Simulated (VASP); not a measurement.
# S (I4_1/amd) in VASP: relaxation of cell and atoms with PBEsol

Aim: the relaxation of cell and atoms of S with PBEsol.

Program: VASP 6.6.1. These are calculated values, not measurements. Logs are shortened: lines on timing, memory, paths and dates and some standing lists are left out, and cuts for length are marked.

**1. The cell of the first run**

It takes space group I4_1/amd (No. 141, tetragonal). The conventional cell has a = 4.567 Å, b = 4.567 Å, c = 3.425 Å, α = 90.00°, β = 90.00°, γ = 90.00°. S (site symmetry -4m2) has 4 S at 2.44 Å within 3.2 Å.

**2. Relaxation of cell and atoms, PBEsol**

INCAR

```
  ALGO = Normal
  EDIFF = 1E-7
  EDIFFG = -0.01
  ENCUT = 600
  GGA = PS
  IBRION = 2
  ISIF = 3
  ISMEAR = 0
  LASPH = True
  LCHARG = False
  LREAL = False
  LWAVE = False
  NELM = 60
  NSW = 100
  PREC = Accurate
  SIGMA = 0.1
```

KPOINTS

```
k-points
0
Gamma
  20 20 20
```

POSCAR

```
S
1.0
   -2.2832663057      2.2832663057      1.7123275567
    2.2832663057     -2.2832663057      1.7123275567
    2.2832663057      2.2832663057     -1.7123275567
S
2
Direct
    0.0000000000      0.0000000000      0.0000000000
    0.7500000000      0.2500000000      0.5000000000
```

Potentials or basis: VASP PAW PBE potentials, release 64 (S).

On the command line:

```bash
> cat potpaw_PBE.64/S/POTCAR > POTCAR
> mpirun -np 1 vasp_std > vasp.out
```

OUTCAR:

```text
EDIFF = 1E-7
   EDIFFG = -0.01
   ENCUT = 600
   GGA = PS
   IBRION = 2
   ISIF = 3
   ISMEAR = 0
   LASPH = True
   LREAL = False
   NELM = 60
   NSW = 100
   PREC = Accurate

 ion  position               nearest neighbor table
   1  0.000  0.000  0.000-   2 2.44   2 2.44   2 2.44   2 2.44
   2  0.750  0.250  0.500-   1 2.44   1 2.44   1 2.44   1 2.44

  LATTYP: Found a body centered tetragonal cell.
 ALAT       =     4.5665326114
 C/A-ratio  =     0.7499464922

  Lattice vectors:

 A1 = (  -2.2832663057,   2.2832663057,   1.7123275567)
 A2 = (   2.2832663057,  -2.2832663057,   1.7123275567)
 A3 = (   2.2832663057,   2.2832663057,  -1.7123275567)

Analysis of symmetry for initial positions (statically):
=====================================================================
 Subroutine PRICEL returns:
 Original cell was already a primitive cell.

 Routine SETGRP: Setting up the symmetry group for a
 body centered tetragonal supercell.

 Subroutine GETGRP returns: Found 16 space group operations
 (whereof  8 operations were pure point group operations)
 out of a pool of 16 trial point group operations.

The static configuration has the point symmetry D_2d.
 The point group associated with its full space group is D_4h.

Analysis of symmetry for dynamics (positions and initial velocities):
=====================================================================
 Subroutine PRICEL returns:
 Original cell was already a primitive cell.

 Routine SETGRP: Setting up the symmetry group for a
 body centered tetragonal supercell.

 Subroutine GETGRP returns: Found 16 space group operations
 (whereof  8 operations were pure point group operations)
 out of a pool of 16 trial point group operations.

The dynamic configuration has the point symmetry D_2d.
 The point group associated with its full space group is D_4h.

 Subroutine INISYM returns: Found 16 space group operations
 (whereof  8 operations are pure point group operations),
 and found     1 'primitive' translations

----------------------------------------------------------------------------------------

                                     Primitive cell

  volume of cell :      35.7075

  direct lattice vectors                    reciprocal lattice vectors
    -2.283266306  2.283266306  1.712327557     0.000000000  0.218984531  0.292000206
     2.283266306 -2.283266306  1.712327557     0.218984531  0.000000000  0.292000206
     2.283266306  2.283266306 -1.712327557     0.218984531  0.218984531  0.000000000

  length of vectors
     3.654952217  3.654952217  3.654952217     0.364990884  0.364990884  0.309690893

  position of ions in fractional coordinates (direct lattice)
     0.000000000  0.000000000  0.000000000
     0.750000000  0.250000000  0.500000000

  ion indices of the primitive-cell ions
   primitive index   ion index
                 1           1
                 2           2

----------------------------------------------------------------------------------------

 KPOINTS: k-points

Automatic generation of k-mesh.
 Grid dimensions read from file:
 generate k-points for:   20   20   20

 Generating k-lattice:

  Cartesian coordinates                     Fractional coordinates (reciprocal lattice)
     0.000000000  0.010949227  0.014600010     0.050000000  0.000000000 -0.000000000
     0.010949227  0.000000000  0.014600010     0.000000000  0.050000000 -0.000000000
     0.010949227  0.010949227  0.000000000     0.000000000  0.000000000  0.050000000

  Length of vectors
     0.018249544  0.018249544  0.015484545

  Shift w.r.t. Gamma in fractional coordinates (k-lattice)
[... 55 lines left out ...]
   NSW    =    100    number of steps for IOM
   IBRION =      2    ionic relax: 0-MD 1-quasi-New 2-CG
   NFREE  =      1    steps in history (QN), initial steepest desc. (CG)
   ISIF   =      3    stress and relaxation
   ISYM   =      2    0-nonsym 1-usesym 2-fastsym
   POTIM  = 0.5000    time-step for ionic-motion
   TEBEG  =    0.0;   TEEND  =   0.0 temperature during run
   PSTRESS=    0.0 pullay stress
   NELECT =      12.0000    total number of electrons
   NUPDOWN=      -1.0000    fix difference up-down
   EMIN   =  10.00;   EMAX   =-10.00  energy-range for DOS
   EFERMI =   0.00;   METHOD = LEGACY
   ISMEAR =     0;   SIGMA  =   0.10  broadening in eV -4-tet -1-fermi 0-gaus
   EFERMI_NEDOS =   21; number of points for ismear=-14 and -15
   IALGO  =     38    algorithm
   IMIX   =      4    mixing-type and parameters
     AMIX     =   0.40;   BMIX     =  1.00
     AMIX_MAG =   1.60;   BMIX_MAG =  1.00
  volume/ion in A,a.u.               =      17.85       120.48
  Fermi-wavevector in a.u.,A,eV,Ry     =   1.138191  2.150870 17.626067  1.295479
  Thomas-Fermi vector in A             =   2.274896
   LORBIT       =      0    0 simple, 1 ext, 2 COOP (PROOUT), +10 PAW based schemes
   GGA     = PS    functional components
   LHFCALC =     F    Hartree Fock is set to
   AEXX    =    0.0000 exact exchange contribution
   IVDW    =     0    specifies the selected vdW correction
   LEPSILON=     F    determine dielectric tensor
   LRPA    =     F    only Hartree local field effects (RPA)
 conjugate gradient relaxation of ions
 non-spin polarized calculation
 Gauss-broadening in eV      SIGMA  =   0.10
  energy-cutoff  :      600.00
  volume of cell :       35.71
 maximum number of plane-waves:      1209
 NGX is ok and might be reduce to    30

--------------------------------------- Ionic step        1  -------------------------------------------

 number of electron      11.9999998 magnetization

 Free energy of the ion-electron system (eV)
  ---------------------------------------------------
  ext. energy  EPLUGINS =         0.00000000
  ---------------------------------------------------
  free energy    TOTEN  =        -7.64720335 eV

  energy without entropy =       -7.64523197  energy(sigma->0) =       -7.64621766

------------------------ aborting loop because EDIFF is reached ----------------------------------------

  FORCE on cell =-STRESS in cart. coord.  units (eV):
  Direction    XX          YY          ZZ          XY          YZ          ZX
  --------------------------------------------------------------------------------------
  -------------------------------------------------------------------------------------
  Total        0.0257347      0.0257347      0.0032030      0.0000000      0.0000000      0.0000000
  in kB        1.1547016      1.1547016      0.1437161      0.0000000      0.0000000      0.0000000
  external PRESSURE =       0.8177065 kB  Pullay stress =       0.0000000 kB

 VOLUME and BASIS-vectors are now :
 -----------------------------------------------------------------------------
  energy-cutoff  :      600.00
  volume of cell :       35.71
      direct lattice vectors                 reciprocal lattice vectors
    -2.283266306  2.283266306  1.712327557     0.000000000  0.218984531  0.292000206
     2.283266306 -2.283266306  1.712327557     0.218984531  0.000000000  0.292000206
     2.283266306  2.283266306 -1.712327557     0.218984531  0.218984531  0.000000000

 POSITION                                       TOTAL-FORCE (eV/Angst)
 -----------------------------------------------------------------------------------
      0.00000      0.00000      0.00000         0.000000      0.000000     -0.000000
     -0.00000      2.28327      0.85616        -0.000000     -0.000000      0.000000
 -----------------------------------------------------------------------------------
    total drift:                                0.000000     -0.000000      0.000000

  FREE ENERGIE OF THE ION-ELECTRON SYSTEM (eV)
  ---------------------------------------------------
  free  energy   TOTEN  =        -7.6472033486 eV

  energy  without entropy=       -7.6452319688  energy(sigma->0) =       -7.64621766

--------------------------------------- Ionic step        2  -------------------------------------------

 number of electron      11.9999998 magnetization

 Free energy of the ion-electron system (eV)
  ---------------------------------------------------
  ext. energy  EPLUGINS =         0.00000000
  ---------------------------------------------------
  free energy    TOTEN  =        -7.64720834 eV

  energy without entropy =       -7.64524791  energy(sigma->0) =       -7.64622812

 E-fermi :   6.4585     XC(G=0): -10.5293

 val. band max:        6.4581233014   @ k =  -0.4000   0.4000   0.0000
 cond. band min:       6.4630536827   @ k =  -0.4500   0.3000   0.0000
 fundamental gap:      0.0049303813
 Fermi energy:         6.4585371405

 k-point     1 :       0.0000    0.0000    0.0000
  band No.  band energies     occupation
      1     -10.5048      2.00000
      2      -2.2899      2.00000
      3       1.4283      2.00000
      4       1.4283      2.00000
      5       5.1876      2.00000
      6       5.5784      2.00000
      7       8.0449      0.00000
      8       8.0449      0.00000
      9      10.2330      0.00000
     10      13.9767      0.00000
[... 287 lines left out ...]
 k-point    24 :      -0.3500    0.0500    0.0000
  band No.  band energies     occupation
      1      -9.1736      2.00000
      2      -4.5522      2.00000
      3       0.6009      2.00000
      4       1.9772      2.00000
      5       2.7774      2.00000
      6       5.4864      2.00000
      7       7.0769      0.00000
      8       7.8120      0.00000
      9      13.1973      0.00000
     10      13.9421      0.00000

 [... further k-points ...]
[... 5 lines left out ...]
  --------------------------------------------------------------------------------------
  -------------------------------------------------------------------------------------
  Total       -0.0184448     -0.0184448     -0.0051677      0.0000000      0.0000000      0.0000000
  in kB       -0.8265164     -0.8265164     -0.2315662      0.0000000      0.0000000      0.0000000
  external PRESSURE =      -0.6281997 kB  Pullay stress =       0.0000000 kB

 VOLUME and BASIS-vectors are now :
 -----------------------------------------------------------------------------
  energy-cutoff  :      600.00
  volume of cell :       35.75
      direct lattice vectors                 reciprocal lattice vectors
    -2.284683655  2.284683655  1.712459852     0.000000000  0.218848679  0.291977648
     2.284683655 -2.284683655  1.712459852     0.218848679  0.000000000  0.291977648
     2.284683655  2.284683655 -1.712459852     0.218848679  0.218848679  0.000000000

 POSITION                                       TOTAL-FORCE (eV/Angst)
 -----------------------------------------------------------------------------------
      0.00000      0.00000     -0.00000        -0.000000      0.000000     -0.000000
      0.00000      2.28468      0.85623         0.000000     -0.000000      0.000000
 -----------------------------------------------------------------------------------
    total drift:                                0.000000     -0.000000      0.000000

  FREE ENERGIE OF THE ION-ELECTRON SYSTEM (eV)
  ---------------------------------------------------
  free  energy   TOTEN  =        -7.6472083402 eV

  energy  without entropy=       -7.6452479079  energy(sigma->0) =       -7.64622812

 reached required accuracy - stopping structural energy minimisation
```

It took 2.2 min on 1 thread of Intel Xeon 6975P-C (Granite Rapids), shared host; peak memory 0.34 GiB.

What came out:

```yaml
Free_energy: -7.6472 eV
Relaxed_volume: 17.88 Å³/atom
Relaxed_cell: a = 3.657 Å, b = 3.657 Å, c = 3.657 Å, α = 102.67°, β = 102.67°, γ = 124.15°
Space_group_after_relaxing_to_0.1_Å: I4_1/amd (No. 141)
Energy_gained_by_relaxing: 0.0 meV/atom
Ionic_steps: 2
Pressure_after_relaxing: -0.1 GPa
Band_gap_on_the_k_mesh: zero (bands 6 and 7 overlap by 0.33 eV)
```

Final structure:
```
S
1.0
    -2.28468    2.28468    1.71246
     2.28468   -2.28468    1.71246
     2.28468    2.28468   -1.71246
S
2
Direct
  0.00000 0.00000 0.00000
  0.75000 0.25000 0.50000
```

Levels at points of the mesh, in eV from the Fermi level:
```tsv
k point	band 4	band 5	band 6	band 7	band 8	band 9
(0.00, 0.00, 0.00)	-5.03	-1.27	-0.88	1.59	1.59	3.77
(0.50, 0.00, 0.00)	-5.54	-4.07	-0.55	0.05	1.29	7.85
(0.50, 0.50, 0.00)	-3.85	-1.37	-1.37	0.63	0.63	5.69
(0.50, 0.50, 0.50)	-7.87	-2.08	-2.08	4.23	4.23	8.87
```

Caveat: the PAW data sets were made with another functional, which shifts forces and pressure a little.
